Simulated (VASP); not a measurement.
Input of a VASP 6.6.1 run:

The input INCAR:

```
PREC     = Accurate       # precision mode
ENCUT    = 600            # plane-wave cutoff, eV
EDIFF    = 1E-7           # SCF threshold, eV
ISMEAR   = 0              # smearing method
SIGMA    = 0.1            # smearing width, eV
LREAL    = False          # projectors in reciprocal space
LASPH    = True           # aspherical terms in the spheres
NELM     = 100            # most SCF steps
ALGO     = Normal         # electronic algorithm
ISIF     = 3              # what is computed and relaxed
LWAVE    = False          # write WAVECAR
LCHARG   = False          # write CHGCAR
GGA      = PE             # functional
IBRION   = 2              # ionic algorithm
NSW      = 100            # ionic steps
EDIFFG   = -0.01          # ionic threshold
```

The input KPOINTS:

```
regular mesh
0
Gamma
  12 12 12
```

File POSCAR:

```
AlB2As3
1.0
   -2.2734454770      2.2734454770      4.3788034061
    2.2734454770     -2.2734454770      4.3788034061
    2.2734454770      2.2734454770     -4.3788034061
Al B As
1 2 3
Direct
    0.0000000000      0.0000000000      0.0000000000
    0.5000000000      0.0000000000      0.5000000000
    0.0000000000      0.5000000000      0.5000000000
    0.7500000000      0.2500000000      0.5000000000
    0.2500000000      0.7500000000      0.5000000000
    0.5000000000      0.5000000000      0.0000000000
```

Potentials or basis: VASP PAW PBE potentials, release 64 (Al, B, As).

Run with:

```sh
$ cat potpaw_PBE.64/Al/POTCAR potpaw_PBE.64/B/POTCAR potpaw_PBE.64/As/POTCAR > POTCAR
$ mpirun -np 1 vasp_std > vasp.out
```

**Question.** What does it give for the relaxed cell?

**Answer.** a = 5.450 Å, b = 5.450 Å, c = 5.450 Å, α = 130.88°, β = 130.88°, γ = 72.00°.

**Question.** Predict the relaxed volume.

**Answer.** 15.08 Å³/atom.

**Question.** Predict the band gap on the k mesh.

**Answer.** Zero (bands 12 and 13 overlap by 1.96 eV).

**Question.** Predict the space group after relaxing (to 0.1 Å).

**Answer.** I4/mmm (No. 139).

Step by step:
```csv
step,energy change (eV),largest force (eV/Å),pressure (GPa),volume (Å³)
1,0.0000,0.0000,-0.02,90.53
2,-0.0017,0.0000,0.01,90.50
3,-0.0024,0.0000,0.05,90.48
```

The PBE cell relaxation behind this (6 atoms in its input) took 9 min of wall time on one MPI rank of AMD EPYC 9R45 (Zen 5). The host was shared with other jobs.
